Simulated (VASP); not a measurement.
Here is a VASP 6.6.1 calculation.

The input INCAR:

```
SYSTEM = Mo
PREC = Accurate
ENCUT = 500
EDIFF = 1E-7
ISMEAR = 0
SIGMA = 0.1
LREAL = .FALSE.
LASPH = .TRUE.
NELM = 120
ALGO = Normal
ISIF = 3
LWAVE = .FALSE.
LCHARG = .FALSE.
IBRION = 2
NSW = 100
EDIFFG = -0.002
GGA_COMPAT = .FALSE.
NELMIN = 4
```

File KPOINTS:

```
Automatic mesh
0
G
  18 18 18
  0 0 0
```

The input POSCAR:

```
Mo
1.0
   -1.5561832916      1.5561832916      1.5561832916
    1.5561832916     -1.5561832916      1.5561832916
    1.5561832916      1.5561832916     -1.5561832916
Mo
1
Direct
    0.0000000000      0.0000000000      0.0000000000
```

Potentials or basis: VASP PAW LDA potentials, release 64 (Mo_sv).

Run with:

```sh
$ cat potpaw_LDA.64/Mo_sv/POTCAR > POTCAR
$ mpirun -np 1 vasp_std > vasp.out
```

(1) Predict the relaxed cell.

(2) What does it give for the band gap on the k mesh?

(3) Estimate the space group after relaxing (to 0.1 Å).

Answers

(1) a = 2.698 Å, b = 2.698 Å, c = 2.698 Å, α = 109.47°, β = 109.47°, γ = 109.47°.

(2) zero (bands 7 and 8 overlap by 5.64 eV).

(3) Im-3m (No. 229).

Timing: the LDA cell relaxation behind this took 40 s of wall time on one MPI rank of Intel Xeon 8481C. The host was shared with other jobs.
